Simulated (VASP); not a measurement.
# Ta (Im-3m) in VASP: further runs

Ta is run at these levels: PBEsol, RPBE; tasks: single point, relaxation of cell and atoms.

Everything below comes from runs of VASP 6.6.1. Logs are shortened: lines on timing, memory, paths and dates and some standing lists are left out, and cuts for length are marked.

## 1. The cell of the first run

Symmetry: Im-3m, No. 229, cubic system. The conventional cell has a = 3.282 Å, b = 3.282 Å, c = 3.282 Å, α = 90.00°, β = 90.00°, γ = 90.00°. Ta (site symmetry m-3m) has 14 Ta at 2.84 to 3.28 Å within 3.7 Å.

## 2. Single point, PBEsol

File INCAR:

```
ALGO = Normal ; EDIFF = 1E-6
ENCUT = 500 ; GGA = PS
GGA_COMPAT = F ; ISIF = 2
ISMEAR = -1 ; LASPH = T
LCHARG = F ; LREAL = F
LWAVE = F ; NBANDS = 12
NELM = 120 ; PREC = Accurate
SIGMA = 0.1
```

File KPOINTS:

```
k-points
0
Gamma
  14 14 14
```

File POSCAR:

```
Ta
1.0
   -1.6411899172      1.6411899172      1.6411899172
    1.6411899172     -1.6411899172      1.6411899172
    1.6411899172      1.6411899172     -1.6411899172
Ta
1
Direct
    0.0000000000      0.0000000000      0.0000000000
```

Potentials or basis: VASP PAW PBE potentials, release 64 (Ta_pv).

On the command line:

```console
cat potpaw_PBE.64/Ta_pv/POTCAR > POTCAR
mpirun -np 1 vasp_std > vasp.out
```

OUTCAR:

```text
EDIFF = 1E-6
   ENCUT = 500
   GGA = PS
   ISIF = 2
   ISMEAR = -1
   LASPH = T
   LREAL = F
   NELM = 120
   PREC = Accurate

 ion  position               nearest neighbor table
   1  0.000  0.000  0.000-

  LATTYP: Found a body centered cubic cell.
 ALAT       =     3.2823798344

  Lattice vectors:

 A1 = (  -1.6411899172,   1.6411899172,   1.6411899172)
 A2 = (   1.6411899172,  -1.6411899172,   1.6411899172)
 A3 = (   1.6411899172,   1.6411899172,  -1.6411899172)

Analysis of symmetry for initial positions (statically):
=====================================================================
 Subroutine PRICEL returns:
 Original cell was already a primitive cell.

 Routine SETGRP: Setting up the symmetry group for a
 body centered cubic supercell.

 Subroutine GETGRP returns: Found 48 space group operations
 (whereof 48 operations were pure point group operations)
 out of a pool of 48 trial point group operations.

The static configuration has the point symmetry O_h .

Analysis of symmetry for dynamics (positions and initial velocities):
=====================================================================
 Subroutine PRICEL returns:
 Original cell was already a primitive cell.

 Routine SETGRP: Setting up the symmetry group for a
 body centered cubic supercell.

 Subroutine GETGRP returns: Found 48 space group operations
 (whereof 48 operations were pure point group operations)
 out of a pool of 48 trial point group operations.

The dynamic configuration has the point symmetry O_h .

 Subroutine INISYM returns: Found 48 space group operations
 (whereof 48 operations are pure point group operations),
 and found     1 'primitive' translations

----------------------------------------------------------------------------------------

                                     Primitive cell

  volume of cell :      17.6822

  direct lattice vectors                    reciprocal lattice vectors
    -1.641189917  1.641189917  1.641189917     0.000000000  0.304657002  0.304657002
     1.641189917 -1.641189917  1.641189917     0.304657002  0.000000000  0.304657002
     1.641189917  1.641189917 -1.641189917     0.304657002  0.304657002  0.000000000

  length of vectors
     2.842624321  2.842624321  2.842624321     0.430850064  0.430850064  0.430850064

  position of ions in fractional coordinates (direct lattice)
[... 82 lines left out ...]
   NFREE  =      0    steps in history (QN), initial steepest desc. (CG)
   ISIF   =      2    stress and relaxation
   ISYM   =      2    0-nonsym 1-usesym 2-fastsym
   POTIM  = 0.5000    time-step for ionic-motion
   TEBEG  =    0.0;   TEEND  =   0.0 temperature during run
   PSTRESS=    0.0 pullay stress
   NELECT =      11.0000    total number of electrons
   NUPDOWN=      -1.0000    fix difference up-down
   EMIN   =  10.00;   EMAX   =-10.00  energy-range for DOS
   EFERMI =   0.00;   METHOD = LEGACY
   ISMEAR =    -1;   SIGMA  =   0.10  broadening in eV -4-tet -1-fermi 0-gaus
   EFERMI_NEDOS =   21; number of points for ismear=-14 and -15
   IALGO  =     38    algorithm
   IMIX   =      4    mixing-type and parameters
     AMIX     =   0.40;   BMIX     =  1.00
     AMIX_MAG =   1.60;   BMIX_MAG =  1.00
  volume/ion in A,a.u.               =      17.68       119.33
  Fermi-wavevector in a.u.,A,eV,Ry     =   1.397527  2.640943 26.573292  1.953082
  Thomas-Fermi vector in A             =   2.520775
   LORBIT       =      0    0 simple, 1 ext, 2 COOP (PROOUT), +10 PAW based schemes
   GGA     = PS    functional components
   LHFCALC =     F    Hartree Fock is set to
   AEXX    =    0.0000 exact exchange contribution
   IVDW    =     0    specifies the selected vdW correction
   LEPSILON=     F    determine dielectric tensor
   LRPA    =     F    only Hartree local field effects (RPA)
 non-spin polarized calculation
  energy-cutoff  :      500.00
  volume of cell :       17.68
 maximum number of plane-waves:       466
 NGX is ok and might be reduce to    24

 number of electron      11.0000002 magnetization

 Free energy of the ion-electron system (eV)
  ---------------------------------------------------
  ext. energy  EPLUGINS =         0.00000000
  ---------------------------------------------------
  free energy    TOTEN  =       -12.57516368 eV

  energy without entropy =      -12.53681440  energy(sigma->0) =      -12.55598904

 E-fermi :   5.4776     XC(G=0): -12.8232

 val. band max:        5.4671301717   @ k =  -0.2857   0.2857   0.1429
 cond. band min:       5.5333670934   @ k =   0.2143   0.0000   0.0000
 fundamental gap:      0.0662369217
 Fermi energy:         5.4776083314

 k-point     1 :       0.0000    0.0000    0.0000
  band No.  band energies     occupation
      1     -27.4808      2.00000
      2     -27.4808      2.00000
      3     -27.4808      2.00000
      4      -2.5297      2.00000
      5       6.1901      0.00161
      6       6.1901      0.00161
      7       6.1901      0.00161
      8       9.5264      0.00000
      9       9.5264      0.00000
     10      20.5984      0.00000
     11      20.5984      0.00000
     12      20.5984      0.00000
[... 331 lines left out ...]
 k-point    24 :       0.3571    0.2857    0.0000
  band No.  band energies     occupation
      1     -28.4442      2.00000
      2     -28.2526      2.00000
      3     -27.6382      2.00000
      4       2.8474      2.00000
      5       4.1929      1.99999
      6       4.7753      1.99822
      7       9.7661      0.00000
      8      10.3593      0.00000
      9      14.5978      0.00000
     10      16.8217      0.00000
     11      18.6329      0.00000
     12      20.2068      0.00000

 [... further k-points ...]

------------------------ aborting loop because EDIFF is reached ----------------------------------------

  FORCE on cell =-STRESS in cart. coord.  units (eV):
  Direction    XX          YY          ZZ          XY          YZ          ZX
  --------------------------------------------------------------------------------------
  -------------------------------------------------------------------------------------
  Total        0.0192181      0.0192181      0.0192181      0.0000000     -0.0000000      0.0000000
  in kB        1.7413447      1.7413447      1.7413447      0.0000000     -0.0000000      0.0000000
  external PRESSURE =       1.7413447 kB  Pullay stress =       0.0000000 kB

 VOLUME and BASIS-vectors are now :
 -----------------------------------------------------------------------------
  energy-cutoff  :      500.00
  volume of cell :       17.68
      direct lattice vectors                 reciprocal lattice vectors
    -1.641189917  1.641189917  1.641189917     0.000000000  0.304657002  0.304657002
     1.641189917 -1.641189917  1.641189917     0.304657002  0.000000000  0.304657002
     1.641189917  1.641189917 -1.641189917     0.304657002  0.304657002  0.000000000

 POSITION                                       TOTAL-FORCE (eV/Angst)
 -----------------------------------------------------------------------------------
      0.00000      0.00000      0.00000        -0.000000      0.000000      0.000000
 -----------------------------------------------------------------------------------
    total drift:                               -0.000000      0.000000      0.000000

  FREE ENERGIE OF THE ION-ELECTRON SYSTEM (eV)
  ---------------------------------------------------
  free  energy   TOTEN  =       -12.5751636818 eV

  energy  without entropy=      -12.5368144049  energy(sigma->0) =      -12.55598904
```

OSZICAR:

```text
N       E                     dE             d eps       ncg     rms          rms(c)
DAV:   1     0.573558075037E+02    0.57356E+02   -0.60379E+03  2504   0.858E+02
DAV:   2    -0.121176079672E+02   -0.69473E+02   -0.67817E+02  2760   0.239E+02
DAV:   3    -0.130688177382E+02   -0.95121E+00   -0.94240E+00  2936   0.265E+01
DAV:   4    -0.130710669719E+02   -0.22492E-02   -0.22491E-02  2776   0.145E+00
DAV:   5    -0.130710740985E+02   -0.71266E-05   -0.71263E-05  2988   0.774E-02    0.143E+01
DAV:   6    -0.126926649970E+02    0.37841E+00   -0.29660E-01  2940   0.576E+00    0.696E+00
DAV:   7    -0.125766007550E+02    0.11606E+00   -0.26304E-01  2884   0.502E+00    0.365E-01
DAV:   8    -0.125751904977E+02    0.14103E-02   -0.85275E-03  2700   0.741E-01    0.987E-02
DAV:   9    -0.125751670466E+02    0.23451E-04   -0.78720E-05  2912   0.980E-02    0.239E-02
DAV:  10    -0.125751638187E+02    0.32279E-05   -0.24941E-06  2728   0.172E-02    0.249E-03
DAV:  11    -0.125751636818E+02    0.13689E-06   -0.60937E-08  1508   0.272E-03
   1 F= -.12575164E+02 E0= -.12555989E+02  d E =-.383493E-01
```

Wall time 13 s (1 thread of Intel Xeon (Emerald Rapids), shared host); peak memory 0.15 GiB.

What came out:

```
Free energy            : -12.5752 eV
Pressure               : 0.2 GPa
Band gap on the k mesh : zero (an odd number of electrons rules out a gap without spin polarisation)
```

Caveat: the PAW data sets were made with another functional, which shifts forces and pressure a little; spin-orbit coupling is left out, which moves the levels of the heavy elements.

(Part 1 of 2 ends here.)

The gap in the log of VASP goes by the Fermi energy; the results here count the filled bands.